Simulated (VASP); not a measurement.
CdS, 2 atoms in the cell. It takes space group F-43m (No. 216, cubic). The conventional cell has a = 5.878 Å, b = 5.878 Å, c = 5.878 Å, α = 90.00°, β = 90.00°, γ = 90.00°. Within 3.4 Å of Cd (site symmetry -43m) lie 4 S at 2.55 Å. S (site symmetry -43m) has 4 Cd at 2.55 Å within 3.4 Å. 

```yaml
Program: VASP 6.6.1
Task: single point
Functional: PBE
Potentials_or_basis: VASP PAW PBE potentials, release 64 (Cd, S)
Cutoff: 500 eV
k_mesh: 12 × 12 × 12
Occupations: gaussian, width 0.01 eV
Spin: no spin polarisation
Dipole_correction: no
Further_INCAR_settings: ALGO = Normal; EDIFF = 1e-06; NBANDS = 16
```

Potentials or basis: VASP PAW PBE potentials, release 64 (Cd, S).

Command:

```console
$ cat potpaw_PBE.64/Cd/POTCAR potpaw_PBE.64/S/POTCAR > POTCAR
$ mpirun -np 1 vasp_std > vasp.out
```

Hardware: 1 thread of Intel Xeon 8481C, on a shared host.

Task: Estimate the wall time of this run.

Result: It took 50 s on 1 thread of Intel Xeon 8481C, on a shared host, peak memory 0.2 GiB. Counts: scf iterations 14, k points 72.
